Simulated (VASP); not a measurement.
# CsH6 (Fm-3m) in VASP: single point with PBE

Aim: the single point of CsH6 with PBE.

Program: VASP 6.6.1. These are calculated values, not measurements. Logs are shortened: lines on timing, memory, paths and dates and some standing lists are left out, and cuts for length are marked.

## (1) The cell of the first run

It takes space group Fm-3m (No. 225, cubic). Conventional cell: a = 7.105 Å, b = 7.105 Å, c = 7.105 Å, α = 90.00°, β = 90.00°, γ = 90.00°. Within 3.1 Å of Cs (site symmetry m-3m) lie 6 H at 2.35 Å. Within 2.5 Å of H (site symmetry 4mm) lie 5 H at 1.71 to 2.41 Å and 1 Cs at 2.35 Å.

The cell was generated, and may not be a known phase.

## (2) Single point, PBE

File INCAR:

```
  ALGO = Normal
  EDIFF = 1E-6
  ENCUT = 500
  GGA = PE
  GGA_COMPAT = F
  ISIF = 2
  ISMEAR = 0
  LASPH = T
  LCHARG = F
  LREAL = F
  LWAVE = F
  NBANDS = 16
  NELM = 120
  PREC = Accurate
  SIGMA = 0.1
```

File KPOINTS:

```
k-points
0
Gamma
  4 4 4
```

File POSCAR:

```
CsH6
1.0
    0.0000000000      3.5526553800      3.5526553800
    3.5526553800      0.0000000000      3.5526553800
    3.5526553800      3.5526553800      0.0000000000
Cs H
1 6
Direct
    0.0000000000      0.0000000000      0.0000000000
    0.6698990000      0.3301010000      0.3301010000
    0.3301010000      0.6698990000      0.6698990000
    0.3301010000      0.6698990000      0.3301010000
    0.6698990000      0.3301010000      0.6698990000
    0.3301010000      0.3301010000      0.6698990000
    0.6698990000      0.6698990000      0.3301010000
```

Potentials or basis: VASP PAW PBE potentials, release 64 (Cs_sv, H).

Run with:

```sh
> cat potpaw_PBE.64/Cs_sv/POTCAR potpaw_PBE.64/H/POTCAR > POTCAR
> mpirun -np 1 vasp_std > vasp.out
```

OUTCAR:

```text
EDIFF = 1E-6
   ENCUT = 500
   GGA = PE
   ISIF = 2
   ISMEAR = 0
   LASPH = T
   LREAL = F
   NELM = 120
   PREC = Accurate

 ion  position               nearest neighbor table
   1  0.000  0.000  0.000-
   2  0.670  0.330  0.330-
   3  0.330  0.670  0.670-
   4  0.330  0.670  0.330-
   5  0.670  0.330  0.670-
   6  0.330  0.330  0.670-
   7  0.670  0.670  0.330-

  LATTYP: Found a face centered cubic cell.
 ALAT       =     7.1053107600

  Lattice vectors:

 A1 = (   0.0000000000,   3.5526553800,   3.5526553800)
 A2 = (   3.5526553800,   0.0000000000,   3.5526553800)
 A3 = (   3.5526553800,   3.5526553800,   0.0000000000)

Analysis of symmetry for initial positions (statically):
=====================================================================
 Subroutine PRICEL returns:
 Original cell was already a primitive cell.

 Routine SETGRP: Setting up the symmetry group for a
 face centered cubic supercell.

 Subroutine GETGRP returns: Found 48 space group operations
 (whereof 48 operations were pure point group operations)
 out of a pool of 48 trial point group operations.

The static configuration has the point symmetry O_h .

Analysis of symmetry for dynamics (positions and initial velocities):
=====================================================================
 Subroutine PRICEL returns:
 Original cell was already a primitive cell.

 Routine SETGRP: Setting up the symmetry group for a
 face centered cubic supercell.

 Subroutine GETGRP returns: Found 48 space group operations
 (whereof 48 operations were pure point group operations)
 out of a pool of 48 trial point group operations.

The dynamic configuration has the point symmetry O_h .

 Subroutine INISYM returns: Found 48 space group operations
 (whereof 48 operations are pure point group operations),
 and found     1 'primitive' translations

----------------------------------------------------------------------------------------

                                     Primitive cell

  volume of cell :      89.6787

[... 81 lines left out ...]
   EDIFF  = 0.1E-05   stopping-criterion for ELM
   LREAL  =      F    real-space projection
   EDIFFG = 0.1E-04   stopping-criterion for IOM
   NSW    =      0    number of steps for IOM
   IBRION =     -1    ionic relax: 0-MD 1-quasi-New 2-CG
   NFREE  =      0    steps in history (QN), initial steepest desc. (CG)
   ISIF   =      2    stress and relaxation
   ISYM   =      2    0-nonsym 1-usesym 2-fastsym
   POTIM  = 0.5000    time-step for ionic-motion
   TEBEG  =    0.0;   TEEND  =   0.0 temperature during run
   PSTRESS=    0.0 pullay stress
   NELECT =      15.0000    total number of electrons
   NUPDOWN=      -1.0000    fix difference up-down
   EMIN   =  10.00;   EMAX   =-10.00  energy-range for DOS
   EFERMI =   0.00;   METHOD = LEGACY
   ISMEAR =     0;   SIGMA  =   0.10  broadening in eV -4-tet -1-fermi 0-gaus
   EFERMI_NEDOS =   21; number of points for ismear=-14 and -15
   IALGO  =     38    algorithm
   IMIX   =      4    mixing-type and parameters
     AMIX     =   0.40;   BMIX     =  1.00
     AMIX_MAG =   1.60;   BMIX_MAG =  1.00
  volume/ion in A,a.u.               =      12.81        86.45
  Fermi-wavevector in a.u.,A,eV,Ry     =   0.902005  1.704542 11.069872  0.813613
  Thomas-Fermi vector in A             =   2.025155
   LORBIT       =      0    0 simple, 1 ext, 2 COOP (PROOUT), +10 PAW based schemes
   GGA     = PE    functional components
   LHFCALC =     F    Hartree Fock is set to
   AEXX    =    0.0000 exact exchange contribution
   IVDW    =     0    specifies the selected vdW correction
   LEPSILON=     F    determine dielectric tensor
   LRPA    =     F    only Hartree local field effects (RPA)
 non-spin polarized calculation
 Gauss-broadening in eV      SIGMA  =   0.10
  energy-cutoff  :      500.00
  volume of cell :       89.68
 maximum number of plane-waves:      2284
 NGX is ok and might be reduce to    40

 number of electron      14.9999997 magnetization

 Free energy of the ion-electron system (eV)
  ---------------------------------------------------
  ext. energy  EPLUGINS =         0.00000000
  ---------------------------------------------------
  free energy    TOTEN  =       -12.69273069 eV

  energy without entropy =      -12.66213719  energy(sigma->0) =      -12.67743394

 E-fermi :  -0.7357     XC(G=0):  -7.6371

 val. band max:       -0.7384853560   @ k =  -0.2500   0.5000   0.2500
 cond. band min:      -0.6499808852   @ k =   0.2500   0.2500   0.0000
 fundamental gap:      0.0885044708
 Fermi energy:        -0.7356917117

 k-point     1 :       0.0000    0.0000    0.0000
  band No.  band energies     occupation
      1     -21.6758      2.00000
      2      -8.7085      2.00000
      3      -8.7085      2.00000
      4      -8.7085      2.00000
      5      -7.2906      2.00000
      6      -0.6076      0.07000
[... 129 lines left out ...]
      3      -9.0102      2.00000
      4      -9.0102      2.00000
      5      -6.5614      2.00000
      6      -2.1773      2.00000
[... 8 lines left out ...]
     15       9.1071      0.00000
     16       9.1071      0.00000

------------------------ aborting loop because EDIFF is reached ----------------------------------------

  FORCE on cell =-STRESS in cart. coord.  units (eV):
  Direction    XX          YY          ZZ          XY          YZ          ZX
  --------------------------------------------------------------------------------------
  -------------------------------------------------------------------------------------
  Total       -0.6063535     -0.6063535     -0.6063535     -0.0000000     -0.0000000      0.0000000
  in kB      -10.8329617    -10.8329617    -10.8329617     -0.0000000     -0.0000000      0.0000000
  external PRESSURE =     -10.8329617 kB  Pullay stress =       0.0000000 kB

 VOLUME and BASIS-vectors are now :
 -----------------------------------------------------------------------------
  energy-cutoff  :      500.00
  volume of cell :       89.68
      direct lattice vectors                 reciprocal lattice vectors
     0.000000000  3.552655380  3.552655380    -0.140739798  0.140739798  0.140739798
     3.552655380  0.000000000  3.552655380     0.140739798 -0.140739798  0.140739798
     3.552655380  3.552655380  0.000000000     0.140739798  0.140739798 -0.140739798

 POSITION                                       TOTAL-FORCE (eV/Angst)
 -----------------------------------------------------------------------------------
      0.00000      0.00000      0.00000         0.000000      0.000000      0.000000
      2.34547      3.55266      3.55266         1.685052      0.000000      0.000000
      4.75984      3.55266      3.55266        -1.685052      0.000000      0.000000
      3.55266      2.34547      3.55266         0.000000      1.685052      0.000000
      3.55266      4.75984      3.55266         0.000000     -1.685052      0.000000
      3.55266      3.55266      2.34547         0.000000      0.000000      1.685052
      3.55266      3.55266      4.75984         0.000000      0.000000     -1.685052
 -----------------------------------------------------------------------------------
    total drift:                                0.000000      0.000000      0.000000

  FREE ENERGIE OF THE ION-ELECTRON SYSTEM (eV)
  ---------------------------------------------------
  free  energy   TOTEN  =       -12.6927306946 eV

  energy  without entropy=      -12.6621371858  energy(sigma->0) =      -12.67743394
```

stdout:

```text
POSCAR found type information on POSCAR CsH
 POSCAR found :  2 types and       7 ions
 scaLAPACK will be used
 LDA part: xc-table for (Slater+PW92), standard interpolation
 POSCAR, INCAR and KPOINTS ok, starting setup
 FFT: planning ... GRIDC
 FFT: planning ... GRID_SOFT
 FFT: planning ... GRID
 WAVECAR not read
 entering main loop
```

Run time: 22 s. Hardware: 1 thread of Intel Xeon 8481C, shared host; peak memory 0.23 GiB.

What came out:

| Property | Result |
| --- | --- |
| Free energy | -12.6927 eV |
| Pressure | -1.1 GPa |
| Largest force | 1.685 eV/Å |
| Band gap on the k mesh | zero (an odd number of electrons rules out a gap without spin polarisation) |

Forces in eV/Å, atoms in the order of the input:
```
Cs   0.000  0.000  0.000
H    1.685  0.000  0.000
H   -1.685  0.000  0.000
H    0.000  1.685  0.000
H    0.000 -1.685  0.000
H    0.000  0.000  1.685
H    0.000  0.000 -1.685
```

Levels at points of the mesh, in eV from the Fermi level:
```
           k point  band 4  band 5  band 6  band 7  band 8  band 9  band 10  band 11  band 12  band 13
(0.00, 0.00, 0.00)   -7.97   -6.55    0.13    0.13    0.13    1.36     1.36     4.68     4.68     4.68
(0.50, 0.00, 0.00)   -7.96   -4.84   -1.71   -1.46   -1.46    4.27     4.27     5.66     6.09     6.64
(0.50, 0.50, 0.00)   -8.15   -6.47   -0.01    0.12    0.12    1.80     2.40     3.25     7.57     7.73
```

Caveat: the k points lie up to 0.38 Å⁻¹ apart, too coarse for converged energies and pressures of a metal; spin-orbit coupling is left out, which moves the levels of the heavy elements; an odd number of electrons without spin polarisation forces a metal; a magnetic or distorted state may lie lower.

The gap in the log of VASP goes by the Fermi energy; the results here count the filled bands.